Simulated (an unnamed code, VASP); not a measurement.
**SrO: VASP beside the unnamed code**

```
CELL_PARAMETERS angstrom
3.57705 0.00000 0.00000
-1.78852 3.09782 0.00000
0.00000 0.00000 6.24310
ATOMIC_POSITIONS crystal
Sr 0.33333 0.66667 0.25000
Sr 0.66667 0.33333 0.75000
O 0.00000 0.00000 0.00000
O 0.00000 0.00000 0.50000
```

Alike in both runs: functional PBE; k mesh 9 × 9 × 4; occupations gaussian, width 0.02 eV; no spin polarisation.

The unnamed code relaxed the structure, and its values are those at the end. VASP's run is a single point on that final structure, the one shown.

```csv
,VASP,unnamed code
version,VASP 6.6.1,unnamed code
potentials or method,"VASP PAW PBE potentials, release 64 (Sr_sv, O)","scalar-relativistic, plane waves, PAW"
plane-wave cutoff (eV),600,420
valence electrons in the cell,32,32
```

|  | VASP | unnamed code | unnamed code less VASP |
| --- | --- | --- | --- |
| gap on the k mesh at the Fermi level (eV) | 2.97 | 2.97 | +0.004 |
| least direct gap on the mesh (eV) | 2.97 | 2.97 | +0.004 |
| pressure (GPa) | 0.4 | 0.0 | -0.41 |

With one functional, cell and mesh, what is left measures potentials, basis and numerics.

Time and hardware:

- unnamed code: 17 s of wall time on 2 threads of an Intel Xeon Platinum 8259CL (Skylake/Cascade Lake), started by `dft run input.yaml --threads 2 --pin off --max-ram 5120MiB --backend cpu --events-out ev --progress --plain --runs-dir out`.

Each run was timed once on a host shared with other jobs, which can slow it. The unnamed code's time covers its whole relaxation, of 8 steps. The unnamed code was a development build.
